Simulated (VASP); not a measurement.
# CoSi2 (Fm-3m) in VASP: single point with PBE

Aim: the single point of CoSi2 with PBE.

All numbers are computed with VASP 6.6.1; they aren't measurements. Logs are shortened: lines on timing, memory, paths and dates and some standing lists are left out, and cuts for length are marked.

### Step 1. The cell of the first run

The structure is cubic, space group Fm-3m (No. 225). Conventional cell: a = 5.360 Å, b = 5.360 Å, c = 5.360 Å, α = 90.00°, β = 90.00°, γ = 90.00°. Co (site symmetry m-3m) has 8 Si at 2.32 Å within 3.1 Å. Within 3.1 Å of Si (site symmetry -43m) lie 4 Co at 2.32 Å and 6 Si at 2.68 Å.

### Step 2. Single point, PBE

Input file INCAR:

```
SYSTEM = CoSi2
PREC     = Accurate       ! precision mode
ENCUT    = 600            ! plane-wave cutoff, eV
EDIFF    = 1E-6           ! SCF threshold, eV
ISMEAR   = 1              ! smearing method
SIGMA    = 0.1            ! smearing width, eV
LREAL    = .FALSE.        ! projectors in reciprocal space
LASPH    = .TRUE.         ! aspherical terms in the spheres
NELM     = 120            ! most SCF steps
ALGO     = Normal         ! electronic algorithm
ISIF     = 2              ! what is computed and relaxed
LWAVE    = .FALSE.        ! write WAVECAR
LCHARG   = .FALSE.        ! write CHGCAR
GGA      = PE             ! functional
NBANDS   = 16             ! bands
GGA_COMPAT= .FALSE.
```

Input file KPOINTS:

```
Automatic mesh
0
G
  13 13 13
  0 0 0
```

Input file POSCAR:

```
CoSi2
1.0
    0.0000000000      2.6801443716      2.6801443716
    2.6801443716      0.0000000000      2.6801443716
    2.6801443716      2.6801443716      0.0000000000
Co Si
1 2
Direct
    0.0000000000      0.0000000000      0.0000000000
    0.7500000000      0.7500000000      0.7500000000
    0.2500000000      0.2500000000      0.2500000000
```

Potentials or basis: VASP PAW PBE potentials, release 64 (Co, Si).

On the command line:

```bash
> cat potpaw_PBE.64/Co/POTCAR potpaw_PBE.64/Si/POTCAR > POTCAR
> mpirun -np 1 vasp_std > vasp.out
```

OUTCAR:

```text
SYSTEM = CoSi2
   PREC = Accurate
   ENCUT = 600
   EDIFF = 1E-6
   ISMEAR = 1
   LREAL = .FALSE.
   LASPH = .TRUE.
   NELM = 120
   ISIF = 2
   GGA = PE

 ion  position               nearest neighbor table
   1  0.000  0.000  0.000-   2 2.32   2 2.32   2 2.32   3 2.32   3 2.32   3 2.32   3 2.32   2 2.32

   2  0.750  0.750  0.750-   1 2.32   1 2.32   1 2.32   1 2.32   3 2.68   3 2.68   3 2.68   3 2.68
                             3 2.68   3 2.68
   3  0.250  0.250  0.250-   1 2.32   1 2.32   1 2.32   1 2.32   2 2.68   2 2.68   2 2.68   2 2.68
                             2 2.68   2 2.68

  LATTYP: Found a face centered cubic cell.
 ALAT       =     5.3602887432

  Lattice vectors:

 A1 = (   0.0000000000,   2.6801443716,   2.6801443716)
 A2 = (   2.6801443716,   0.0000000000,   2.6801443716)
 A3 = (   2.6801443716,   2.6801443716,   0.0000000000)

Analysis of symmetry for initial positions (statically):
=====================================================================
 Subroutine PRICEL returns:
 Original cell was already a primitive cell.

 Routine SETGRP: Setting up the symmetry group for a
 face centered cubic supercell.

 Subroutine GETGRP returns: Found 48 space group operations
 (whereof 48 operations were pure point group operations)
 out of a pool of 48 trial point group operations.

The static configuration has the point symmetry O_h .

Analysis of symmetry for dynamics (positions and initial velocities):
=====================================================================
 Subroutine PRICEL returns:
 Original cell was already a primitive cell.

 Routine SETGRP: Setting up the symmetry group for a
 face centered cubic supercell.

 Subroutine GETGRP returns: Found 48 space group operations
 (whereof 48 operations were pure point group operations)
 out of a pool of 48 trial point group operations.

The dynamic configuration has the point symmetry O_h .

 Subroutine INISYM returns: Found 48 space group operations
 (whereof 48 operations are pure point group operations),
 and found     1 'primitive' translations

----------------------------------------------------------------------------------------

                                     Primitive cell

  volume of cell :      38.5039

  direct lattice vectors                    reciprocal lattice vectors
     0.000000000  2.680144372  2.680144372    -0.186557114  0.186557114  0.186557114
     2.680144372  0.000000000  2.680144372     0.186557114 -0.186557114  0.186557114
     2.680144372  2.680144372  0.000000000     0.186557114  0.186557114 -0.186557114

  length of vectors
     3.790296519  3.790296519  3.790296519     0.323126401  0.323126401  0.323126401

  position of ions in fractional coordinates (direct lattice)
     0.000000000  0.000000000  0.000000000
     0.750000000  0.750000000  0.750000000
     0.250000000  0.250000000  0.250000000

  ion indices of the primitive-cell ions
   primitive index   ion index
                 1           1
                 2           2
                 3           3

----------------------------------------------------------------------------------------

 KPOINTS: Automatic mesh

Automatic generation of k-mesh.
 Grid dimensions read from file:
 generate k-points for:   13   13   13

 Generating k-lattice:

  Cartesian coordinates                     Fractional coordinates (reciprocal lattice)
    -0.014350547  0.014350547  0.014350547     0.076923077  0.000000000  0.000000000
     0.014350547 -0.014350547  0.014350547     0.000000000  0.076923077  0.000000000
     0.014350547  0.014350547 -0.014350547     0.000000000  0.000000000  0.076923077

  Length of vectors
     0.024855877  0.024855877  0.024855877

  Shift w.r.t. Gamma in fractional coordinates (k-lattice)
     0.000000000  0.000000000  0.000000000

 Subroutine IBZKPT returns following result:
 ===========================================

 Found     84 irreducible k-points:

 Following reciprocal coordinates:
            Coordinates               Weight
  0.000000  0.000000  0.000000      1.000000
  0.076923  0.000000  0.000000      8.000000
  0.153846  0.000000  0.000000      8.000000
  0.230769  0.000000  0.000000      8.000000
  0.307692  0.000000  0.000000      8.000000
  0.384615  0.000000  0.000000      8.000000
[... 16 lines left out ...]
  0.384615  0.153846  0.000000     24.000000
  0.461538  0.153846  0.000000     24.000000
 [... further k-points ...]
   k-points           NKPTS =     84   k-points in BZ     NKDIM =     84   number of bands    NBANDS=     16
   number of dos      NEDOS =    301   number of ions     NIONS =      3
   total plane-waves  NPLWV =  27000
   dimension x,y,z NGX =    30 NGY =   30 NGZ =   30
   dimension x,y,z NGXF=    60 NGYF=   60 NGZF=   60
   ions per type =               1   2
   NGX,Y,Z   is equivalent  to a cutoff of  13.16, 13.16, 13.16 a.u.
   NGXF,Y,Z  is equivalent  to a cutoff of  26.32, 26.32, 26.32 a.u.
 SYSTEM =  CoSi2
   PREC   = accura    normal or accurate (medium, high low for compatibility)
   ISTART =      0    job   : 0-new  1-cont  2-samecut
   ICHARG =      2    charge: 1-file 2-atom 10-const
   ISPIN  =      1    spin polarized calculation?
   LNONCOLLINEAR =      F non collinear calculations
   LSORBIT =      F    spin-orbit coupling
   LASPH  =      T    aspherical Exc in radial PAW
   ENCUT  =  600.0 eV  44.10 Ry    6.64 a.u.   7.57  7.57  7.57*2*pi/ulx,y,z
   NELM   =    120;   NELMIN=  2; NELMDL= -5     # of ELM steps
   EDIFF  = 0.1E-05   stopping-criterion for ELM
   LREAL  =      F    real-space projection
   EDIFFG = 0.1E-04   stopping-criterion for IOM
   NSW    =      0    number of steps for IOM
   IBRION =     -1    ionic relax: 0-MD 1-quasi-New 2-CG
   NFREE  =      0    steps in history (QN), initial steepest desc. (CG)
   ISIF   =      2    stress and relaxation
   ISYM   =      2    0-nonsym 1-usesym 2-fastsym
   POTIM  = 0.5000    time-step for ionic-motion
   TEBEG  =    0.0;   TEEND  =   0.0 temperature during run
   PSTRESS=    0.0 pullay stress
   NELECT =      17.0000    total number of electrons
   NUPDOWN=      -1.0000    fix difference up-down
   EMIN   =  10.00;   EMAX   =-10.00  energy-range for DOS
   EFERMI =   0.00;   METHOD = LEGACY
   ISMEAR =     1;   SIGMA  =   0.10  broadening in eV -4-tet -1-fermi 0-gaus
   EFERMI_NEDOS =   21; number of points for ismear=-14 and -15
   IALGO  =     38    algorithm
   IMIX   =      4    mixing-type and parameters
     AMIX     =   0.40;   BMIX     =  1.00
     AMIX_MAG =   1.60;   BMIX_MAG =  1.00
  volume/ion in A,a.u.               =      12.83        86.61
  Fermi-wavevector in a.u.,A,eV,Ry     =   1.246588  2.355710 21.143205  1.553982
  Thomas-Fermi vector in A             =   2.380759
   LORBIT       =      0    0 simple, 1 ext, 2 COOP (PROOUT), +10 PAW based schemes
   GGA     = PE    functional components
   LHFCALC =     F    Hartree Fock is set to
   AEXX    =    0.0000 exact exchange contribution
   IVDW    =     0    specifies the selected vdW correction
   LEPSILON=     F    determine dielectric tensor
   LRPA    =     F    only Hartree local field effects (RPA)
 non-spin polarized calculation
 Methfessel and Paxton  Order N= 1 SIGMA  =   0.10
  energy-cutoff  :      600.00
  volume of cell :       38.50
 maximum number of plane-waves:      1307
   NGX = 15   NGY = 15   NGZ = 15

 number of electron      17.0000005 magnetization

 Free energy of the ion-electron system (eV)
  ---------------------------------------------------
  ext. energy  EPLUGINS =         0.00000000
  ---------------------------------------------------
  free energy    TOTEN  =       -19.29092245 eV

  energy without entropy =      -19.29061730  energy(sigma->0) =      -19.29082074

 E-fermi :  10.0385     XC(G=0): -11.7353

 val. band max:       10.0382794955   @ k =  -0.1538   0.0769   0.0000
 cond. band min:      10.0568662353   @ k =  -0.3077   0.2308   0.0000
 fundamental gap:      0.0185867398
 Fermi energy:        10.0384730767

 k-point     1 :       0.0000    0.0000    0.0000
  band No.  band energies     occupation
      1      -3.0460      2.00000
      2       5.9960      2.00000
      3       5.9960      2.00000
      4       5.9960      2.00000
      5       8.1655      2.00000
      6       8.1655      2.00000
[... 8 lines left out ...]
     15      15.7170      0.00000
     16      15.7170      0.00000

 k-point     2 :       0.0769    0.0000    0.0000
  band No.  band energies     occupation
      1      -2.9563      2.00000
      2       5.7697      2.00000
      3       6.0281      2.00000
      4       6.0281      2.00000
      5       8.1382      2.00000
      6       8.1382      2.00000
[... 8 lines left out ...]
     15      15.4234      0.00000
     16      15.5511      0.00000

 k-point     3 :       0.1538    0.0000    0.0000
  band No.  band energies     occupation
      1      -2.6886      2.00000
      2       5.1611      2.00000
      3       6.1178      2.00000
      4       6.1178      2.00000
      5       8.0750      2.00000
      6       8.0750      2.00000
[... 8 lines left out ...]
     15      15.4969      0.00000
     16      16.1623      0.00000

 k-point     4 :       0.2308    0.0000    0.0000
  band No.  band energies     occupation
      1      -2.2473      2.00000
      2       4.2920      2.00000
      3       6.2431      2.00000
      4       6.2431      2.00000
      5       8.0259      2.00000
      6       8.0259      2.00000
[... 8 lines left out ...]
     15      16.4421      0.00000
     16      17.2805      0.00000

 k-point     5 :       0.3077    0.0000    0.0000
  band No.  band energies     occupation
      1      -1.6407      2.00000
      2       3.2647      2.00000
      3       6.3666      2.00000
      4       6.3666      2.00000
      5       8.0549      2.00000
      6       8.0549      2.00000
[... 8 lines left out ...]
     15      17.6193      0.00000
     16      18.3807      0.00000

 k-point     6 :       0.3846    0.0000    0.0000
  band No.  band energies     occupation
      1      -0.8842      2.00000
      2       2.1747      2.00000
      3       6.4510      2.00000
      4       6.4510      2.00000
      5       8.1659      2.00000
      6       8.2024      2.00000
[... 8 lines left out ...]
     15      18.9156      0.00000
     16      19.5787      0.00000
[... 267 lines left out ...]
 k-point    21 :       0.2308    0.1538    0.0000
  band No.  band energies     occupation
      1      -2.2457      2.00000
      2       4.7877      2.00000
      3       6.0643      2.00000
      4       6.1057      2.00000
      5       7.4323      2.00000
      6       8.3266      2.00000
[... 8 lines left out ...]
     15      17.7199      0.00000
     16      17.8348      0.00000

 k-point    22 :       0.3077    0.1538    0.0000
  band No.  band energies     occupation
      1      -1.7522      2.00000
      2       4.0140      2.00000
      3       6.1534      2.00000
      4       6.2110      2.00000
      5       7.2101      2.00000
      6       8.3749      2.00000
[... 8 lines left out ...]
     15      18.8255      0.00000
     16      19.0749      0.00000

 k-point    23 :       0.3846    0.1538    0.0000
  band No.  band energies     occupation
      1      -1.0997      2.00000
      2       3.0616      2.00000
      3       6.2043      2.00000
      4       6.2717      2.00000
      5       7.0924      2.00000
      6       8.3292      2.00000
[... 8 lines left out ...]
     15      20.0257      0.00000
     16      20.3572      0.00000

 k-point    24 :       0.4615    0.1538    0.0000
  band No.  band energies     occupation
      1      -0.3082      2.00000
      2       2.0326      2.00000
      3       6.0536      2.00000
      4       6.4061      2.00000
      5       7.0636      2.00000
      6       8.1656      2.00000
[... 8 lines left out ...]
     15      20.8994      0.00000
     16      21.4749      0.00000

 [... further k-points ...]

------------------------ aborting loop because EDIFF is reached ----------------------------------------

  FORCE on cell =-STRESS in cart. coord.  units (eV):
  Direction    XX          YY          ZZ          XY          YZ          ZX
  --------------------------------------------------------------------------------------
  -------------------------------------------------------------------------------------
  Total       -0.0725911     -0.0725911     -0.0725911     -0.0000000      0.0000000      0.0000000
  in kB       -3.0205748     -3.0205748     -3.0205748     -0.0000000      0.0000000      0.0000000
  external PRESSURE =      -3.0205748 kB  Pullay stress =       0.0000000 kB

 VOLUME and BASIS-vectors are now :
 -----------------------------------------------------------------------------
  energy-cutoff  :      600.00
  volume of cell :       38.50
      direct lattice vectors                 reciprocal lattice vectors
     0.000000000  2.680144372  2.680144372    -0.186557114  0.186557114  0.186557114
     2.680144372  0.000000000  2.680144372     0.186557114 -0.186557114  0.186557114
     2.680144372  2.680144372  0.000000000     0.186557114  0.186557114 -0.186557114

 POSITION                                       TOTAL-FORCE (eV/Angst)
 -----------------------------------------------------------------------------------
      0.00000      0.00000      0.00000        -0.000000     -0.000000     -0.000000
      4.02022      4.02022      4.02022        -0.000000     -0.000000     -0.000000
      1.34007      1.34007      1.34007         0.000000      0.000000      0.000000
 -----------------------------------------------------------------------------------
    total drift:                                0.000000     -0.000000     -0.000000

  FREE ENERGIE OF THE ION-ELECTRON SYSTEM (eV)
  ---------------------------------------------------
  free  energy   TOTEN  =       -19.2909224536 eV

  energy  without entropy=      -19.2906173048  energy(sigma->0) =      -19.29082074
```

It took 1.9 min on 1 thread of Intel Xeon 8481C, shared host; peak memory 0.21 GiB.

Results:

* Free energy: -19.2909 eV
* Pressure: -0.3 GPa
* Band gap on the k mesh: zero (an odd number of electrons rules out a gap without spin polarisation)

Levels at points of the mesh, in eV from the Fermi level:
| k point | band 7 | band 8 | band 9 | band 10 | band 11 | band 12 |
| --- | --- | --- | --- | --- | --- | --- |
| (0.00, 0.00, 0.00) | 0.75 | 3.42 | 3.42 | 3.42 | 3.47 | 3.47 |

Caveat: an odd number of electrons without spin polarisation forces a metal; a magnetic or distorted state may lie lower.
